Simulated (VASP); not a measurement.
NaSi2P3:

```xyz
6
Lattice="4.2025 0.0000 0.0000 -2.1012 3.6394 0.0000 0.0000 0.0000 8.1577" Properties=species:S:1:pos:R:3 pbc="T T T"
Na    0.0000    0.0000    4.0789
Si    0.0000    2.4263    4.0789
Si    2.1012    1.2131    4.0789
P     0.0000    2.4263    0.0000
P     2.1012    1.2131    0.0000
P     0.0000    0.0000    0.0000
```

The cell was generated, and may not be a known phase.

- Program: VASP 6.6.1
- Task: relaxation of cell and atoms
- Functional: PBE
- Potentials or basis: VASP PAW PBE potentials, release 64 (Na_pv, Si, P)
- Cutoff: 500 eV
- k mesh: 5 × 5 × 2
- Occupations: gaussian, width 0.2 eV
- Spin: no spin polarisation

At the start: pressure 9.5 GPa; volume 20.79 Å³/atom.

Task: Where does the relaxation end?

Result: Over 14 steps the energy falls by 565.5 meV/atom and the volume is 16.38 Å³/atom (-21.2 %); space group P6/mmm (No. 191, to 0.1 Å) before and after.

The path:
```
step  energy change (eV)  largest force (eV/Å)  pressure (GPa)  volume (Å³)
   1              0.0000                0.0000            9.49       124.77
   2             -0.9781                0.0000           -2.13       147.85
   3             -0.9890                0.0000           -1.06       145.39
   4             -1.0544                0.0000           -1.25       142.61
   5             -1.3569                0.0000           -2.04       134.20
   6             -2.4865                0.0000           -3.78       116.99
   7             -0.3776                0.0000           32.57        80.97
   8             -2.9651                0.0000           -3.90       110.47
   9             -3.2783                0.0000            2.16        95.90
  10             -3.3579                0.0000           -2.24       102.11
  11             -3.3854                0.0000           -1.27       100.24
  12             -3.3851                0.0000           -0.66        99.30
  13             -3.3327                0.0000            2.85        95.45
  14             -3.3931                0.0000            0.10        98.26
```

Final structure:
```cif
data_structure
_symmetry_space_group_name_H-M 'P 1'
_symmetry_Int_Tables_number 1
_cell_length_a 4.6105
_cell_length_b 4.6105
_cell_length_c 5.3380
_cell_angle_alpha 90.000
_cell_angle_beta 90.000
_cell_angle_gamma 120.000
_cell_volume 98.26
loop_
_atom_site_label
_atom_site_type_symbol
_atom_site_fract_x
_atom_site_fract_y
_atom_site_fract_z
_atom_site_occupancy
Na1 Na 0.00000 0.00000 0.50000 1
Si1 Si 0.33333 0.66667 0.50000 1
Si2 Si 0.66667 0.33333 0.50000 1
P1 P 0.33333 0.66667 0.00000 1
P2 P 0.66667 0.33333 0.00000 1
P3 P 0.00000 0.00000 0.00000 1
```

Caveat: the k points lie up to 0.59 Å⁻¹ apart in the final cell, too coarse for converged energies and pressures of a metal; the volume moved by over 15 % at a fixed basis, so the end points are rough.

The PBE cell relaxation behind this (6 atoms in its input) needed 5.2 min on one MPI rank of Intel Xeon (Emerald Rapids). Launch command: `mpirun -np 1 vasp_std > vasp.out`. The host was shared with other jobs.
